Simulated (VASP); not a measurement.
# CdS (F-43m) in VASP: settings compared

Aim: see how the results for CdS move with the level of theory and the settings. Levels: PBE, LDA, r2SCAN. Tasks: single point.

Everything below comes from runs of VASP 6.6.1. Logs are shortened: lines on timing, memory, paths and dates and some standing lists are left out, and cuts for length are marked.

## 1. The cell of the first run

Symmetry: F-43m, No. 216, cubic system. Conventional cell: a = 5.878 Å, b = 5.878 Å, c = 5.878 Å, α = 90.00°, β = 90.00°, γ = 90.00°. Cd (site symmetry -43m) has 4 S at 2.55 Å within 3.4 Å. S (site symmetry -43m) has 4 Cd at 2.55 Å within 3.4 Å.

## 2. Single point, PBE

File INCAR:

```
SYSTEM = CdS
PREC = Accurate
ENCUT = 500
EDIFF = 1E-6
ISMEAR = 0
SIGMA = 0.01
LREAL = .False.
LASPH = .True.
NELM = 120
ALGO = Normal
ISIF = 2
LWAVE = .False.
LCHARG = .False.
GGA = PE
NBANDS = 16
GGA_COMPAT = .False.
```

File KPOINTS:

```
regular mesh
0
Gamma
  2 2 2
  0 0 0
```

File POSCAR:

```
CdS
1.0
    0.0000000000      2.9392148400      2.9392148400
    2.9392148400      0.0000000000      2.9392148400
    2.9392148400      2.9392148400      0.0000000000
Cd S
1 1
Direct
    0.0000000000      0.0000000000      0.0000000000
    0.2500000000      0.2500000000      0.2500000000
```

Potentials or basis: VASP PAW PBE potentials, release 64 (Cd, S).

Started as:

```console
> cat potpaw_PBE.64/Cd/POTCAR potpaw_PBE.64/S/POTCAR > POTCAR
> mpirun -np 1 vasp_std > vasp.out
```

OUTCAR:

```text
SYSTEM = CdS
   PREC = Accurate
   ENCUT = 500
   EDIFF = 1E-6
   ISMEAR = 0
   LREAL = .False.
   LASPH = .True.
   NELM = 120
   ISIF = 2
   GGA = PE

 ion  position               nearest neighbor table
   1  0.000  0.000  0.000-   2 2.55   2 2.55   2 2.55   2 2.55
   2  0.250  0.250  0.250-   1 2.55   1 2.55   1 2.55   1 2.55

  LATTYP: Found a face centered cubic cell.
 ALAT       =     5.8784296800

  Lattice vectors:

 A1 = (   0.0000000000,   2.9392148400,   2.9392148400)
 A2 = (   2.9392148400,   0.0000000000,   2.9392148400)
 A3 = (   2.9392148400,   2.9392148400,   0.0000000000)

Analysis of symmetry for initial positions (statically):
=====================================================================
 Subroutine PRICEL returns:
 Original cell was already a primitive cell.

 Routine SETGRP: Setting up the symmetry group for a
 face centered cubic supercell.

 Subroutine GETGRP returns: Found 24 space group operations
 (whereof 24 operations were pure point group operations)
 out of a pool of 48 trial point group operations.

The static configuration has the point symmetry T_d .

Analysis of symmetry for dynamics (positions and initial velocities):
=====================================================================
 Subroutine PRICEL returns:
 Original cell was already a primitive cell.

 Routine SETGRP: Setting up the symmetry group for a
 face centered cubic supercell.

 Subroutine GETGRP returns: Found 24 space group operations
 (whereof 24 operations were pure point group operations)
 out of a pool of 48 trial point group operations.

The dynamic configuration has the point symmetry T_d .

 Subroutine INISYM returns: Found 24 space group operations
 (whereof 24 operations are pure point group operations),
 and found     1 'primitive' translations

----------------------------------------------------------------------------------------

                                     Primitive cell

  volume of cell :      50.7837

  direct lattice vectors                    reciprocal lattice vectors
     0.000000000  2.939214840  2.939214840    -0.170113458  0.170113458  0.170113458
     2.939214840  0.000000000  2.939214840     0.170113458 -0.170113458  0.170113458
     2.939214840  2.939214840  0.000000000     0.170113458  0.170113458 -0.170113458

  length of vectors
     4.156677489  4.156677489  4.156677489     0.294645152  0.294645152  0.294645152

[... 57 lines left out ...]
   NELM   =    120;   NELMIN=  2; NELMDL= -5     # of ELM steps
   EDIFF  = 0.1E-05   stopping-criterion for ELM
   LREAL  =      F    real-space projection
   EDIFFG = 0.1E-04   stopping-criterion for IOM
   NSW    =      0    number of steps for IOM
   IBRION =     -1    ionic relax: 0-MD 1-quasi-New 2-CG
   NFREE  =      0    steps in history (QN), initial steepest desc. (CG)
   ISIF   =      2    stress and relaxation
   ISYM   =      2    0-nonsym 1-usesym 2-fastsym
   POTIM  = 0.5000    time-step for ionic-motion
   TEBEG  =    0.0;   TEEND  =   0.0 temperature during run
   PSTRESS=    0.0 pullay stress
   NELECT =      18.0000    total number of electrons
   NUPDOWN=      -1.0000    fix difference up-down
   EMIN   =  10.00;   EMAX   =-10.00  energy-range for DOS
   EFERMI =   0.00;   METHOD = LEGACY
   ISMEAR =     0;   SIGMA  =   0.01  broadening in eV -4-tet -1-fermi 0-gaus
   EFERMI_NEDOS =   21; number of points for ismear=-14 and -15
   IALGO  =     38    algorithm
   IMIX   =      4    mixing-type and parameters
     AMIX     =   0.40;   BMIX     =  1.00
     AMIX_MAG =   1.60;   BMIX_MAG =  1.00
  volume/ion in A,a.u.               =      25.39       171.35
  Fermi-wavevector in a.u.,A,eV,Ry     =   1.158575  2.189390 18.263062  1.342297
  Thomas-Fermi vector in A             =   2.295176
   LORBIT       =      0    0 simple, 1 ext, 2 COOP (PROOUT), +10 PAW based schemes
   GGA     = PE    functional components
   LHFCALC =     F    Hartree Fock is set to
   AEXX    =    0.0000 exact exchange contribution
   IVDW    =     0    specifies the selected vdW correction
   LEPSILON=     F    determine dielectric tensor
   LRPA    =     F    only Hartree local field effects (RPA)
 non-spin polarized calculation
 Gauss-broadening in eV      SIGMA  =   0.01
  energy-cutoff  :      500.00
  volume of cell :       50.78
 maximum number of plane-waves:      1308
   NGX = 15   NGY = 15   NGZ = 15

 number of electron      17.9999992 magnetization

 Free energy of the ion-electron system (eV)
  ---------------------------------------------------
  ext. energy  EPLUGINS =         0.00000000
  ---------------------------------------------------
  free energy    TOTEN  =        -5.21017914 eV

  energy without entropy =       -5.21017914  energy(sigma->0) =       -5.21017914

 E-fermi :   1.5018     XC(G=0):  -8.9103

 val. band max:        1.4409174848   @ k =   0.0000   0.0000   0.0000
 cond. band min:       2.3763940015   @ k =   0.0000   0.0000   0.0000
 fundamental gap:      0.9354765167
 Fermi energy:         1.5017506170

 k-point     1 :       0.0000    0.0000    0.0000
  band No.  band energies     occupation
      1     -10.7506      2.00000
      2      -6.5540      2.00000
      3      -6.5540      2.00000
      4      -6.5540      2.00000
      5      -6.1430      2.00000
      6      -6.1430      2.00000
[... 34 lines left out ...]
      3      -6.2433      2.00000
      4      -6.2433      2.00000
      5      -6.0637      2.00000
      6      -5.6701      2.00000
[... 8 lines left out ...]
     15      13.6643      0.00000
     16      14.7840      0.00000

------------------------ aborting loop because EDIFF is reached ----------------------------------------

  FORCE on cell =-STRESS in cart. coord.  units (eV):
  Direction    XX          YY          ZZ          XY          YZ          ZX
  --------------------------------------------------------------------------------------
  -------------------------------------------------------------------------------------
  Total        1.5452134      1.5452134      1.5452134     -0.0000000     -0.0000000      0.0000000
  in kB       48.7500501     48.7500501     48.7500501     -0.0000000     -0.0000000      0.0000000
  external PRESSURE =      48.7500501 kB  Pullay stress =       0.0000000 kB

 VOLUME and BASIS-vectors are now :
 -----------------------------------------------------------------------------
  energy-cutoff  :      500.00
  volume of cell :       50.78
      direct lattice vectors                 reciprocal lattice vectors
     0.000000000  2.939214840  2.939214840    -0.170113458  0.170113458  0.170113458
     2.939214840  0.000000000  2.939214840     0.170113458 -0.170113458  0.170113458
     2.939214840  2.939214840  0.000000000     0.170113458  0.170113458 -0.170113458

 POSITION                                       TOTAL-FORCE (eV/Angst)
 -----------------------------------------------------------------------------------
      0.00000      0.00000      0.00000         0.000000     -0.000000      0.000000
      1.46961      1.46961      1.46961        -0.000000      0.000000     -0.000000
 -----------------------------------------------------------------------------------
    total drift:                               -0.000000     -0.000000     -0.000000

  FREE ENERGIE OF THE ION-ELECTRON SYSTEM (eV)
  ---------------------------------------------------
  free  energy   TOTEN  =        -5.2101791360 eV

  energy  without entropy=       -5.2101791360  energy(sigma->0) =       -5.21017914
```

Wall time 10 s (1 thread of Intel Xeon 8259CL, shared host); peak memory 0.16 GiB.

What came out:

| Item | Value |
| --- | --- |
| Free energy | -5.2102 eV |
| Pressure | 4.9 GPa |
| Band gap on the k mesh | 0.94 eV, direct |

Levels at points of the mesh, in eV from the valence-band top:
| k point | band 7 | band 8 | band 9 | band 10 | band 11 | band 12 |
| --- | --- | --- | --- | --- | --- | --- |
| (0.00, 0.00, 0.00) | 0.00 | 0.00 | 0.00 | 0.94 | 6.32 | 6.32 |
| (0.50, 0.00, 0.00) | -4.39 | -0.74 | -0.74 | 2.79 | 6.79 | 6.79 |
| (0.50, 0.50, 0.00) | -4.00 | -1.85 | -1.85 | 3.38 | 4.14 | 9.11 |

Caveat: the k points lie up to 0.93 Å⁻¹ apart.

(Continued in part 2 of 2.)
